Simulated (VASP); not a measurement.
# GaN (P6_3/mmc) in VASP: G0W0 quasiparticle levels with HSE06

Aim: the G0W0 quasiparticle levels of GaN with HSE06.

Everything below comes from runs of VASP 6.6.1. Logs are shortened: lines on timing, memory, paths and dates and some standing lists are left out, and cuts for length are marked.

## 1. The cell of the first run

Symmetry: P6_3/mmc, No. 194, hexagonal system. The conventional cell has a = 2.967 Å, b = 2.967 Å, c = 5.033 Å, α = 90.00°, β = 90.00°, γ = 120.00°. Ga (site symmetry -3m) has 6 N at 2.13 Å and 2 Ga at 2.52 Å within 2.8 Å. Within 2.8 Å of N (site symmetry -6m2) lie 6 Ga at 2.13 Å.

## 2. G0W0 quasiparticle levels, HSE06

The input, POSCAR:

```
GaN
1.0
    2.9672035378      0.0000000000      0.0000000000
   -1.4836017689      2.5696736419      0.0000000000
    0.0000000000      0.0000000000      5.0329255193
Ga N
2 2
Direct
    0.0000000000      0.0000000000      0.0000000000
    0.0000000000      0.0000000000      0.5000000000
    0.3333333333      0.6666666667      0.2500000000
    0.6666666667      0.3333333333      0.7500000000
```

The input, INCAR.step1:

```
ALGO = Normal ; EDIFF = 1E-5
ENCUT = 500 ; GGA = PE
ISIF = 2 ; ISMEAR = 0
LASPH = T ; LCHARG = F
LREAL = F ; LWAVE = T
NELM = 80 ; PREC = Accurate
SIGMA = 0.02
```

The input, INCAR.step2:

```
ALGO = Normal ; EDIFF = 1E-8
ENCUT = 500 ; GGA = PE
HFSCREEN = 0.2 ; ISMEAR = 0
ISTART = 1 ; LASPH = T
LCHARG = F ; LHFCALC = T
LREAL = F ; LWAVE = T
NELM = 80 ; PREC = Accurate
PRECFOCK = Normal ; SIGMA = 0.01
```

The input, INCAR.step3:

```
ALGO = Exact ; EDIFF = 1E-8
ENCUT = 500 ; GGA = PE
HFSCREEN = 0.2 ; ISMEAR = 0
ISTART = 1 ; LASPH = T
LCHARG = F ; LHFCALC = T
LOPTICS = T ; LREAL = F
LWAVE = T ; NBANDS = 69
NELM = 1 ; PREC = Accurate
PRECFOCK = Normal ; SIGMA = 0.01
```

The input, INCAR.step4:

```
ALGO = EVGW0 ; EDIFF = 1E-8
ENCUT = 500 ; ENCUTGW = 150.0
GGA = PE ; HFSCREEN = 0.2
ISMEAR = 0 ; ISTART = 1
LASPH = T ; LCHARG = F
LHFCALC = T ; LREAL = F
LWAVE = F ; NBANDS = 69
NBANDSGW = 26 ; NELMGW = 1
NOMEGA = 48 ; PREC = Accurate
PRECFOCK = Fast ; SIGMA = 0.01
```

The input, KPOINTS:

```
k-points
0
Gamma
  6 6 2
```

Potentials or basis: VASP PAW PBE potentials, release 64 (Ga_d_GW, N_GW).

Launch:

```console
cat potpaw_PBE.64/Ga_d_GW/POTCAR potpaw_PBE.64/N_GW/POTCAR > POTCAR
cp INCAR.step1 INCAR
mpirun -np 1 vasp_std > vasp.out
cp INCAR.step2 INCAR
mpirun -np 1 vasp_std > vasp.out
cp INCAR.step3 INCAR
mpirun -np 1 vasp_std > vasp.out
cp INCAR.step4 INCAR
mpirun -np 1 vasp_std > vasp.out
```

OUTCAR:

```text
EDIFF = 1E-8
   ENCUT = 500
   ENCUTGW = 150.0
   GGA = PE
   HFSCREEN = 0.2
   ISMEAR = 0
   ISTART = 1
   LASPH = T
   LHFCALC = T
   LREAL = F
   NELMGW = 1
   PREC = Accurate
   PRECFOCK = Fast

 ion  position               nearest neighbor table
   1  0.000  0.000  0.000-   3 2.13   4 2.13   3 2.13   4 2.13   4 2.13   3 2.13   2 2.52   2 2.52

   2  0.000  0.000  0.500-   3 2.13   4 2.13   3 2.13   4 2.13   4 2.13   3 2.13   1 2.52   1 2.52

   3  0.333  0.667  0.250-   1 2.13   2 2.13   1 2.13   2 2.13   1 2.13   2 2.13
   4  0.667  0.333  0.750-   1 2.13   2 2.13   1 2.13   2 2.13   1 2.13   2 2.13

  LATTYP: Found a hexagonal cell.
 ALAT       =     2.9672035378
 C/A-ratio  =     1.6961847933

  Lattice vectors:

 A1 = (   2.9672035378,   0.0000000000,   0.0000000000)
 A2 = (  -1.4836017689,   2.5696736419,   0.0000000000)
 A3 = (   0.0000000000,   0.0000000000,   5.0329255193)

Analysis of symmetry for initial positions (statically):
=====================================================================
 Subroutine PRICEL returns:
 Original cell was already a primitive cell.

 Routine SETGRP: Setting up the symmetry group for a
 hexagonal supercell.

 Subroutine GETGRP returns: Found 24 space group operations
 (whereof 12 operations were pure point group operations)
 out of a pool of 24 trial point group operations.

The static configuration has the point symmetry D_3d.
 The point group associated with its full space group is D_6h.

Analysis of symmetry for dynamics (positions and initial velocities):
=====================================================================
 Subroutine PRICEL returns:
 Original cell was already a primitive cell.

 Routine SETGRP: Setting up the symmetry group for a
 hexagonal supercell.

 Subroutine GETGRP returns: Found 24 space group operations
 (whereof 12 operations were pure point group operations)
 out of a pool of 24 trial point group operations.

The dynamic configuration has the point symmetry D_3d.
 The point group associated with its full space group is D_6h.

 Subroutine INISYM returns: Found 24 space group operations
 (whereof 12 operations are pure point group operations),
 and found     1 'primitive' translations

----------------------------------------------------------------------------------------
[... 54 lines left out ...]
  0.000000  0.000000  0.000000      1.000000
  0.166667  0.000000  0.000000      6.000000
  0.333333  0.000000  0.000000      6.000000
  0.500000  0.000000  0.000000      3.000000
  0.166667  0.166667  0.000000      6.000000
  0.333333  0.166667  0.000000     12.000000
  0.333333  0.333333  0.000000      2.000000
  0.000000  0.000000  0.500000      1.000000
  0.166667  0.000000  0.500000      6.000000
  0.333333  0.000000  0.500000      6.000000
  0.500000  0.000000  0.500000      3.000000
  0.166667  0.166667  0.500000      6.000000
  0.333333  0.166667  0.500000     12.000000
  0.333333  0.333333  0.500000      2.000000
   k-points           NKPTS =     14   k-points in BZ     NKDIM =     72   number of bands    NBANDS=     69
   number of dos      NEDOS =    301   number of ions     NIONS =      4
   total plane-waves  NPLWV =  23040
   dimension x,y,z NGX =    24 NGY =   24 NGZ =   40
   dimension x,y,z NGXF=    48 NGYF=   48 NGZF=   80
   ions per type =               2   2
   NGX,Y,Z   is equivalent  to a cutoff of  13.45, 13.45, 13.21 a.u.
   NGXF,Y,Z  is equivalent  to a cutoff of  26.89, 26.89, 26.43 a.u.
 SYSTEM =  unknown system
   PREC   = accura    normal or accurate (medium, high low for compatibility)
   ISTART =      1    job   : 0-new  1-cont  2-samecut
   ICHARG =      0    charge: 1-file 2-atom 10-const
   ISPIN  =      1    spin polarized calculation?
   LNONCOLLINEAR =      F non collinear calculations
   LSORBIT =      F    spin-orbit coupling
   LASPH  =      T    aspherical Exc in radial PAW
   ENCUT  =  500.0 eV  36.75 Ry    6.06 a.u.   5.41  5.41  9.18*2*pi/ulx,y,z
   NELM   =     60;   NELMIN=  2; NELMDL=  0     # of ELM steps
   EDIFF  = 0.1E-07   stopping-criterion for ELM
   LREAL  =      F    real-space projection
   EDIFFG = 0.1E-06   stopping-criterion for IOM
   NSW    =      0    number of steps for IOM
   IBRION =     -1    ionic relax: 0-MD 1-quasi-New 2-CG
   NFREE  =      0    steps in history (QN), initial steepest desc. (CG)
   ISIF   =      0    stress and relaxation
   ISYM   =      3    0-nonsym 1-usesym 2-fastsym
   POTIM  = 0.5000    time-step for ionic-motion
   TEBEG  =    0.0;   TEEND  =   0.0 temperature during run
   PSTRESS=    0.0 pullay stress
   NELECT =      36.0000    total number of electrons
   NUPDOWN=      -1.0000    fix difference up-down
   EMIN   =  10.00;   EMAX   =-10.00  energy-range for DOS
   EFERMI =   0.00;   METHOD = LEGACY
   ISMEAR =     0;   SIGMA  =   0.01  broadening in eV -4-tet -1-fermi 0-gaus
   EFERMI_NEDOS =   21; number of points for ismear=-14 and -15
   IALGO  =     38    algorithm
   IMIX   =      1    mixing-type and parameters
     AMIX     =   0.40;   BMIX     =  1.00
     AMIX_MAG =   1.60;   BMIX_MAG =  1.00
  volume/ion in A,a.u.               =       9.59        64.74
  Fermi-wavevector in a.u.,A,eV,Ry     =   1.602607  3.028488 34.944516  2.568349
  Thomas-Fermi vector in A             =   2.699401
   LORBIT       =      0    0 simple, 1 ext, 2 COOP (PROOUT), +10 PAW based schemes
   GGA     = PE    functional components
   LHFCALC =     T    Hartree Fock is set to
   PRECFOCK=fast      Normal, Fast or Accurate (Low or Medium for compatibility)
   ENCUT4O =  -1.0   cutoff for four orbital integrals eV
   NKREDX  =     1    reduce k-point grid by
   NKREDY  =     1    reduce k-point grid by
   NKREDZ  =     1    reduce k-point grid by
   AEXX    =    1.0000 exact exchange contribution
   HFSCREEN=    0.0000 screening length (either q_TF or 0.3 A-1)
   HFSCREENC=   0.2000 screening length for correlation (either q_TF or 0.3 A-1)
   ENCUTFOCK=  -1.0 apply spherical cutoff to Coloumb kernel
   IVDW    =     0    specifies the selected vdW correction
   LEPSILON=     F    determine dielectric tensor
   LRPA    =     F    only Hartree local field effects (RPA)
   LRPAFORCE           =     F    calculate RPA forces
   ENCUTGW             = 150.0    cutoff for response function in eV
   ENCUTGWSOFT         = 120.0    soft cutoff for Coulomb kernel in GW response function in eV
   ENCUTLF             =  -1.0    cutoff for local field effects
   NELMGW              =     1    number of iterations in solving QP/BSE equation
   NELMHF              =     1    number of iterations in the inner HF iteration
   NKREDLFX            =     1    NKREDLFY  =   1   NKREDLFZ  =   1
 non-spin polarized calculation
 Gauss-broadening in eV      SIGMA  =   0.01
  energy-cutoff  :      500.00
  volume of cell :       38.37
 maximum number of plane-waves:      1002
 NGX is ok and might be reduce to    24
  NGX = 12; NGY = 12; NGZ = 20
 maximum number of plane-waves:       164

 QP shifts <psi_nk| G(iteration)W_0 |psi_nk>: iteration 1
 for sc-GW calculations column KS-energies equals QP-energies in previous step
 and V_xc(KS)=  KS-energies - (<T + V_ion + V_H > + <T+V_H+V_ion>^1  + <V_x>^1)

 k-point   1 :       0.0000    0.0000    0.0000
  band No.  KS-energies  QP-energies   sigma(KS)   V_xc(KS)     V^pw_x(r,r')   Z            occupation Imag(sigma)

      1     -12.1353     -11.3318     -15.9400     -17.1058     -24.5512       0.6892       2.0000       1.2859
      2     -10.1498     -10.9405     -25.8152     -24.7697     -34.6778       0.7563       2.0000       0.2055
      3      -9.9640     -10.7538     -26.1925     -25.1461     -35.2985       0.7547       2.0000       0.2590
      4      -9.9640     -10.7538     -26.1925     -25.1461     -35.2985       0.7547       2.0000       0.2590
      5      -9.7495     -10.5984     -26.3068     -25.1899     -35.1995       0.7601       2.0000       0.1869
      6      -9.7495     -10.5984     -26.3068     -25.1899     -35.1995       0.7601       2.0000       0.1869
[... 408 lines left out ...]
     25      19.9073      20.4892     -12.8697     -13.6182      -7.3822       0.7774       0.0000      -0.2291
     26      19.9073      20.4892     -12.8697     -13.6182      -7.3822       0.7774       0.0000      -0.2291
```

OUTCAR.step1:

```text
EDIFF = 1E-5
   ENCUT = 500
   GGA = PE
   ISIF = 2
[... 572 lines left out ...]
      0.00000      0.00000      0.00000         0.000000      0.000000      0.000000
      0.00000      0.00000      2.51646         0.000000      0.000000      0.000000
     -0.00000      1.71312      1.25823        -0.000000      0.000000     -0.000000
      1.48360      0.85656      3.77469         0.000000     -0.000000      0.000000
 -----------------------------------------------------------------------------------
    total drift:                               -0.000000      0.000000      0.000000

  FREE ENERGIE OF THE ION-ELECTRON SYSTEM (eV)
  ---------------------------------------------------
  free  energy   TOTEN  =       -21.8542176842 eV

  energy  without entropy=      -21.8542176842  energy(sigma->0) =      -21.85421768
```

OUTCAR.step2:

```text
EDIFF = 1E-8
   ENCUT = 500
   GGA = PE
   HFSCREEN = 0.2
   ISMEAR = 0
   ISTART = 1
[... 573 lines left out ...]
      0.00000      0.00000      0.00000        -0.000000      0.000000     -0.000000
      0.00000      0.00000      2.51646         0.000000      0.000000     -0.000000
     -0.00000      1.71312      1.25823         0.000000      0.000000      0.000000
      1.48360      0.85656      3.77469         0.000000      0.000000      0.000000
 -----------------------------------------------------------------------------------
    total drift:                               -0.000191     -0.000262      0.000554

  FREE ENERGIE OF THE ION-ELECTRON SYSTEM (eV)
  ---------------------------------------------------
  free  energy   TOTEN  =       -27.0521868523 eV

  energy  without entropy=      -27.0521868523  energy(sigma->0) =      -27.05218685
```

Run time: 3.6 h. Hardware: 1 thread of Intel Xeon Platinum 8259CL at 2.50GHz (Skylake/Cascade Lake), shared host; peak memory 0.81 GiB.

Results:

| Item | Value |
| --- | --- |
| Quasiparticle gap | 2.83 eV |
| Least direct quasiparticle gap | 3.36 eV |
| Band gap of the starting levels on the mesh | 2.70 eV |
| Least direct gap of the starting levels on the mesh | 3.10 eV |

Caveat: the k points lie up to 0.62 Å⁻¹ apart; bands, screening cutoff and mesh are small and nothing is extrapolated, so the quasiparticle values aren't converged.
